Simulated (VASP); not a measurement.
# PdPtSe2 in VASP: a series of runs

The runs below take PdPtSe2 through single point, with PBE.

Program: VASP 6.6.1. These are calculated values, not measurements. Logs are shortened: lines on timing, memory, paths and dates and some standing lists are left out, and cuts for length are marked.

## 1. The cell of the first run

Symmetry: Pmm2, No. 25, orthorhombic system. Conventional cell: a = 3.399 Å, b = 4.478 Å, c = 4.483 Å, α = 90.00°, β = 90.00°, γ = 90.00°. Pd (site symmetry mm2) has 8 Se at 2.81 Å and 4 Pt at 3.16 to 3.17 Å and 2 Pd at 3.40 Å within 3.7 Å. Pt (site symmetry mm2) has 8 Se at 2.81 to 2.82 Å and 4 Pd at 3.16 to 3.17 Å and 2 Pt at 3.40 Å within 3.7 Å. Within 3.7 Å of Se (site symmetry mm2) lie 4 Pt at 2.81 Å and 4 Pd at 2.81 Å and 6 Se at 3.16 to 3.40 Å. Se (site symmetry mm2) has 4 Pt at 2.81 to 2.82 Å and 4 Pd at 2.81 Å and 6 Se at 3.16 to 3.40 Å within 3.7 Å.

The cell was generated, and may not be a known phase.

## 2. Single point, PBE

Contents of INCAR:

```
PREC = Accurate
ENCUT = 500
EDIFF = 1E-6
ISMEAR = 0
SIGMA = 0.15
LREAL = False
LASPH = True
NELM = 120
ALGO = Normal
ISIF = 2
LWAVE = False
LCHARG = False
GGA = PE
NBANDS = 24
GGA_COMPAT = False
```

Contents of KPOINTS:

```
Automatic mesh
0
Gamma
  4 3 3
```

Contents of POSCAR:

```
PdPtSe2
1.0
    3.3986815628      0.0000000000      0.0000000000
    0.0000000000      4.4780803036      0.0000000000
    0.0000000000      0.0000000000      4.4826794704
Pd Pt Se
1 1 2
Direct
    0.0000000000      0.0000000000      0.7490957676
    0.0000000000      0.5000000000      0.2511367847
    0.5000000000      0.0000000000      0.2493796717
    0.5000000000      0.5000000000      0.7503877760
```

Potentials or basis: VASP PAW PBE potentials, release 64 (Pd, Pt, Se).

The run is started by

```bash
$ cat potpaw_PBE.64/Pd/POTCAR potpaw_PBE.64/Pt/POTCAR potpaw_PBE.64/Se/POTCAR > POTCAR
$ mpirun -np 1 vasp_std > vasp.out
```

OUTCAR:

```text
PREC = Accurate
   ENCUT = 500
   EDIFF = 1E-6
   ISMEAR = 0
   LREAL = False
   LASPH = True
   NELM = 120
   ISIF = 2
   GGA = PE

 ion  position               nearest neighbor table
   1  0.000  0.000  0.749-   4 2.81   4 2.81   4 2.81   4 2.81   3 2.81   3 2.81   3 2.81   3 2.81
                             2 3.16   2 3.16   2 3.17   2 3.17
   2  0.000  0.500  0.251-   4 2.81   4 2.81   3 2.81   3 2.81   3 2.81   3 2.81   4 2.82   4 2.82
                             1 3.16   1 3.16   1 3.17   1 3.17
   3  0.500  0.000  0.249-   2 2.81   2 2.81   2 2.81   2 2.81   1 2.81   1 2.81   1 2.81   1 2.81

   4  0.500  0.500  0.750-   2 2.81   2 2.81   1 2.81   1 2.81   1 2.81   1 2.81   2 2.82   2 2.82

  LATTYP: Found a simple orthorhombic cell.
 ALAT       =     3.3986815628
 B/A-ratio  =     1.3175933729
 C/A-ratio  =     1.3189465937

  Lattice vectors:

 A1 = (   3.3986815628,   0.0000000000,   0.0000000000)
 A2 = (   0.0000000000,   4.4780803036,   0.0000000000)
 A3 = (   0.0000000000,   0.0000000000,   4.4826794704)

Analysis of symmetry for initial positions (statically):
=====================================================================
 Subroutine PRICEL returns:
 Original cell was already a primitive cell.

 Routine SETGRP: Setting up the symmetry group for a
 simple orthorhombic supercell.

 Subroutine GETGRP returns: Found  4 space group operations
 (whereof  4 operations were pure point group operations)
 out of a pool of  8 trial point group operations.

The static configuration has the point symmetry C_2v.

Analysis of symmetry for dynamics (positions and initial velocities):
=====================================================================
 Subroutine PRICEL returns:
 Original cell was already a primitive cell.

 Routine SETGRP: Setting up the symmetry group for a
 simple orthorhombic supercell.

 Subroutine GETGRP returns: Found  4 space group operations
 (whereof  4 operations were pure point group operations)
 out of a pool of  8 trial point group operations.

The dynamic configuration has the point symmetry C_2v.

 Subroutine INISYM returns: Found  4 space group operations
 (whereof  4 operations are pure point group operations),
 and found     1 'primitive' translations

----------------------------------------------------------------------------------------

                                     Primitive cell
[... 81 lines left out ...]
   NELM   =    120;   NELMIN=  2; NELMDL= -5     # of ELM steps
   EDIFF  = 0.1E-05   stopping-criterion for ELM
   LREAL  =      F    real-space projection
   EDIFFG = 0.1E-04   stopping-criterion for IOM
   NSW    =      0    number of steps for IOM
   IBRION =     -1    ionic relax: 0-MD 1-quasi-New 2-CG
   NFREE  =      0    steps in history (QN), initial steepest desc. (CG)
   ISIF   =      2    stress and relaxation
   ISYM   =      2    0-nonsym 1-usesym 2-fastsym
   POTIM  = 0.5000    time-step for ionic-motion
   TEBEG  =    0.0;   TEEND  =   0.0 temperature during run
   PSTRESS=    0.0 pullay stress
   NELECT =      32.0000    total number of electrons
   NUPDOWN=      -1.0000    fix difference up-down
   EMIN   =  10.00;   EMAX   =-10.00  energy-range for DOS
   EFERMI =   0.00;   METHOD = LEGACY
   ISMEAR =     0;   SIGMA  =   0.15  broadening in eV -4-tet -1-fermi 0-gaus
   EFERMI_NEDOS =   21; number of points for ismear=-14 and -15
   IALGO  =     38    algorithm
   IMIX   =      4    mixing-type and parameters
     AMIX     =   0.40;   BMIX     =  1.00
     AMIX_MAG =   1.60;   BMIX_MAG =  1.00
  volume/ion in A,a.u.               =      17.06       115.10
  Fermi-wavevector in a.u.,A,eV,Ry     =   1.271974  2.403682 22.013100  1.617917
  Thomas-Fermi vector in A             =   2.404878
   LORBIT       =      0    0 simple, 1 ext, 2 COOP (PROOUT), +10 PAW based schemes
   GGA     = PE    functional components
   LHFCALC =     F    Hartree Fock is set to
   AEXX    =    0.0000 exact exchange contribution
   IVDW    =     0    specifies the selected vdW correction
   LEPSILON=     F    determine dielectric tensor
   LRPA    =     F    only Hartree local field effects (RPA)
 non-spin polarized calculation
 Gauss-broadening in eV      SIGMA  =   0.15
  energy-cutoff  :      500.00
  volume of cell :       68.22
 maximum number of plane-waves:      1748
 NGX is ok and might be reduce to    28
   NGX = 13   NGY = 17   NGZ = 17

 number of electron      32.0000000 magnetization

 Free energy of the ion-electron system (eV)
  ---------------------------------------------------
  ext. energy  EPLUGINS =         0.00000000
  ---------------------------------------------------
  free energy    TOTEN  =       -18.07415694 eV

  energy without entropy =      -18.04846929  energy(sigma->0) =      -18.06131312

 E-fermi :   8.6537     XC(G=0): -11.9600

 val. band max:        8.5618284142   @ k =   0.0000   0.3333   0.3333
 cond. band min:       8.6598563656   @ k =   0.2500   0.3333   0.0000
 fundamental gap:      0.0980279514
 Fermi energy:         8.6537073479

 k-point     1 :       0.0000    0.0000    0.0000
  band No.  band energies     occupation
      1      -7.1964      2.00000
      2      -4.7828      2.00000
      3       2.9339      2.00000
      4       2.9406      2.00000
      5       4.2731      2.00000
      6       4.3437      2.00000
[... 313 lines left out ...]
     23      16.6266      0.00000
     24      19.0748      0.00000

------------------------ aborting loop because EDIFF is reached ----------------------------------------

  FORCE on cell =-STRESS in cart. coord.  units (eV):
  Direction    XX          YY          ZZ          XY          YZ          ZX
  --------------------------------------------------------------------------------------
  -------------------------------------------------------------------------------------
  Total       -0.0576425      0.0357457     -0.0017453      0.0000000      0.0000000      0.0000000
  in kB       -1.3536718      0.8394481     -0.0409876      0.0000000      0.0000000      0.0000000
  external PRESSURE =      -0.1850705 kB  Pullay stress =       0.0000000 kB

 VOLUME and BASIS-vectors are now :
 -----------------------------------------------------------------------------
  energy-cutoff  :      500.00
  volume of cell :       68.22
      direct lattice vectors                 reciprocal lattice vectors
     3.398681563  0.000000000  0.000000000     0.294231743  0.000000000  0.000000000
     0.000000000  4.478080304  0.000000000     0.000000000  0.223309975  0.000000000
     0.000000000  0.000000000  4.482679470     0.000000000  0.000000000  0.223080862

 POSITION                                       TOTAL-FORCE (eV/Angst)
 -----------------------------------------------------------------------------------
      0.00000      0.00000      3.35796         0.000000      0.000000      0.006072
      0.00000      2.23904      1.12577         0.000000      0.000000     -0.006154
      1.69934      0.00000      1.11789         0.000000      0.000000      0.009134
      1.69934      2.23904      3.36375         0.000000      0.000000     -0.009051
 -----------------------------------------------------------------------------------
    total drift:                               -0.000000      0.000000     -0.000023

  FREE ENERGIE OF THE ION-ELECTRON SYSTEM (eV)
  ---------------------------------------------------
  free  energy   TOTEN  =       -18.0741569426 eV

  energy  without entropy=      -18.0484692932  energy(sigma->0) =      -18.06131312
```

OSZICAR:

```text
N       E                     dE             d eps       ncg     rms          rms(c)
DAV:   1     0.168922426604E+03    0.16892E+03   -0.14806E+04   576   0.120E+03
DAV:   2    -0.114135789982E+02   -0.18034E+03   -0.16671E+03   664   0.250E+02
DAV:   3    -0.183283853666E+02   -0.69148E+01   -0.67948E+01   712   0.479E+01
DAV:   4    -0.183803496763E+02   -0.51964E-01   -0.51944E-01   640   0.457E+00
DAV:   5    -0.183809735495E+02   -0.62387E-03   -0.62383E-03   712   0.493E-01    0.126E+01
DAV:   6    -0.182238199779E+02    0.15715E+00   -0.16739E+00   680   0.117E+01    0.843E+00
DAV:   7    -0.181318106834E+02    0.92009E-01   -0.80934E-01   664   0.105E+01    0.515E+00
DAV:   8    -0.180845830978E+02    0.47228E-01   -0.23246E-01   680   0.615E+00    0.169E+00
DAV:   9    -0.180745649626E+02    0.10018E-01   -0.42181E-02   640   0.219E+00    0.249E-01
DAV:  10    -0.180742314811E+02    0.33348E-03   -0.25657E-03   672   0.444E-01    0.113E-01
DAV:  11    -0.180741560207E+02    0.75460E-04   -0.46546E-04   688   0.168E-01    0.202E-02
DAV:  12    -0.180741563484E+02   -0.32766E-06   -0.10401E-05   656   0.288E-02    0.983E-03
DAV:  13    -0.180741569426E+02   -0.59424E-06   -0.64871E-07   424   0.764E-03
   1 F= -.18074157E+02 E0= -.18061313E+02  d E =-.256876E-01
```

stdout:

```text
POSCAR found type information on POSCAR PdPtSe
 POSCAR found :  3 types and       4 ions
 scaLAPACK will be used
 LDA part: xc-table for (Slater+PW92), standard interpolation
 POSCAR, INCAR and KPOINTS ok, starting setup
 FFT: planning ... GRIDC
 FFT: planning ... GRID_SOFT
 FFT: planning ... GRID
 WAVECAR not read
 entering main loop
```

It took 45 s on 1 thread of Intel Xeon 8259CL, shared host; peak memory 0.19 GiB.

Results:

| Item | Value |
| --- | --- |
| Free energy | -18.0742 eV |
| Pressure | 0.0 GPa |
| Largest force | 0.009 eV/Å |
| Band gap on the k mesh | zero (bands 16 and 17 overlap by 2.65 eV) |

Forces on the atoms (eV/Å):
```
Pd   0.000  0.000  0.006
Pt   0.000  0.000 -0.006
Se   0.000  0.000  0.009
Se   0.000  0.000 -0.009
```

Caveat: the k points lie up to 0.47 Å⁻¹ apart, too coarse for converged energies and pressures of a metal; spin-orbit coupling is left out, which moves the levels of the heavy elements.

## 3. Single point, PBE

Contents of INCAR:

```
SYSTEM = PdPtSe2
ALGO = Normal ; EDIFF = 1E-6
ENCUT = 500 ; GGA = PE
GGA_COMPAT = .False. ; ISIF = 2
ISMEAR = 0 ; LASPH = .True.
LCHARG = .False. ; LREAL = .False.
LWAVE = .False. ; NBANDS = 24
NELM = 120 ; PREC = Accurate
SIGMA = 0.15
```

Contents of KPOINTS:

```
k-points
0
Gamma
  4 4 2
  0 0 0
```

Contents of POSCAR:

```
PdPtSe2
1.0
    3.2123379240      0.0000000000      0.0000000000
    0.0000000000      3.2123379240      0.0000000000
    0.0000000000      0.0000000000      6.6156559630
Pd Pt Se
1 1 2
Direct
    0.5000000000      0.5000000000      0.0000000000
    0.5000000000      0.5000000000      0.5000000000
    0.0000000000      0.0000000000      0.7503521569
    0.0000000000      0.0000000000      0.2496478431
```

Potentials or basis: VASP PAW PBE potentials, release 64 (Pd, Pt, Se).

The run is started by

```bash
$ cat potpaw_PBE.64/Pd/POTCAR potpaw_PBE.64/Pt/POTCAR potpaw_PBE.64/Se/POTCAR > POTCAR
$ mpirun -np 1 vasp_std > vasp.out
```

Run time: 30 s. Hardware: 1 thread of Intel Xeon 8259CL, shared host; peak memory 0.18 GiB.

It converged, with:

* Free energy: -17.9908 eV
* Pressure: 0.1 GPa
* Largest force: 0.014 eV/Å
* Band gap on the k mesh: zero (bands 16 and 17 overlap by 1.23 eV)

Forces in eV/Å, atoms in the order of the input:
```
Pd   0.000  0.000  0.000
Pt   0.000  0.000  0.000
Se   0.000  0.000 -0.014
Se   0.000  0.000  0.014
```

Stress tensor (GPa, compression positive):
```
0.01 0.00 0.00
0.00 0.01 0.00
0.00 0.00 0.28
```

Levels at points of the mesh, in eV from the Fermi level:
```tsv
k point	band 13	band 14	band 15	band 16	band 17	band 18	band 19	band 20
(0.00, 0.00, 0.00)	-2.02	-1.56	-1.56	-1.52	0.62	1.80	1.80	4.85
(0.50, 0.00, 0.00)	-2.12	-1.49	-1.14	-0.01	1.03	1.70	1.78	4.60
(0.50, 0.50, 0.00)	-1.40	-1.09	-0.34	1.07	1.07	1.20	1.27	2.13
(0.00, 0.00, 0.50)	-2.14	-2.04	0.13	0.13	0.51	0.51	2.87	3.71
(0.50, 0.00, 0.50)	-1.47	-1.16	-1.13	-0.80	0.83	1.13	2.26	3.26
(0.50, 0.50, 0.50)	-1.46	-1.40	-1.40	-1.09	0.58	1.12	1.17	1.93
```

Caveat: the k points lie up to 0.49 Å⁻¹ apart, too coarse for converged energies and pressures of a metal; spin-orbit coupling is left out, which moves the levels of the heavy elements.

## 4. Single point, PBE

This run uses another cell than the first one, of 17.11 Å³/atom.

Contents of INCAR:

```
SYSTEM = PdPtSe2
  PREC = Accurate
  ENCUT = 500
  EDIFF = 1E-6
  ISMEAR = 0
  SIGMA = 0.15
  LREAL = .False.
  LASPH = .True.
  NELM = 120
  ALGO = Normal
  ISIF = 2
  LWAVE = .False.
  LCHARG = .False.
  GGA = PE
  NBANDS = 24
  GGA_COMPAT = .False.
```

Contents of KPOINTS:

```
regular mesh
0
Gamma
  4 4 2
  0 0 0
```

Contents of POSCAR:

```
PdPtSe2
1.0
    3.3028110189      0.0000000000      0.0000000000
    0.0000000000      3.3028110189      0.0000000000
    0.0000000000      0.0000000000      6.2756342190
Pd Pt Se
1 1 2
Direct
    0.0000000000      0.0000000000      0.5000000000
    0.0000000000      0.0000000000      0.0000000000
    0.5000000000      0.5000000000      0.2466353860
    0.5000000000      0.5000000000      0.7533646140
```

The run is started by

```bash
$ cat potpaw_PBE.64/Pd/POTCAR potpaw_PBE.64/Pt/POTCAR potpaw_PBE.64/Se/POTCAR > POTCAR
$ mpirun -np 1 vasp_std > vasp.out
```

Run time: 28 s. Hardware: 1 thread of Intel Xeon 8259CL, shared host; peak memory 0.18 GiB.

Results (log left out):

```
Free energy            : -18.0073 eV
Pressure               : -0.1 GPa
Band gap on the k mesh : zero (bands 16 and 17 overlap by 0.75 eV)
```

Forces in eV/Å, atoms in the order of the input:
```
Pd   0.000  0.000  0.000
Pt   0.000  0.000  0.000
Se   0.000  0.000 -0.002
Se   0.000  0.000  0.002
```

Stress tensor (GPa, compression positive):
```
 0.13  0.00  0.00
 0.00  0.13  0.00
 0.00  0.00 -0.70
```

Levels at points of the mesh, in eV from the Fermi level:
| k point | band 13 | band 14 | band 15 | band 16 | band 17 | band 18 | band 19 | band 20 |
| --- | --- | --- | --- | --- | --- | --- | --- | --- |
| (0.00, 0.00, 0.00) | -1.98 | -1.98 | -1.04 | -0.97 | 0.64 | 1.74 | 1.74 | 4.55 |
| (0.50, 0.00, 0.00) | -1.97 | -1.44 | -1.26 | -0.25 | 1.42 | 1.76 | 1.95 | 4.72 |
| (0.50, 0.50, 0.00) | -1.30 | -1.17 | 0.35 | 0.62 | 0.96 | 1.30 | 1.30 | 2.21 |
| (0.00, 0.00, 0.50) | -2.16 | -2.08 | -0.10 | -0.10 | 0.42 | 0.42 | 2.54 | 3.36 |
| (0.50, 0.00, 0.50) | -1.49 | -1.36 | -1.15 | -0.84 | 0.70 | 1.12 | 2.82 | 3.74 |
| (0.50, 0.50, 0.50) | -1.50 | -1.31 | -1.16 | -1.16 | 0.55 | 0.57 | 1.04 | 1.68 |

Caveat: the k points lie up to 0.50 Å⁻¹ apart, too coarse for converged energies and pressures of a metal; spin-orbit coupling is left out, which moves the levels of the heavy elements.

[end of part 1 of 2]

The gap in the log of VASP goes by the Fermi energy; the results here count the filled bands.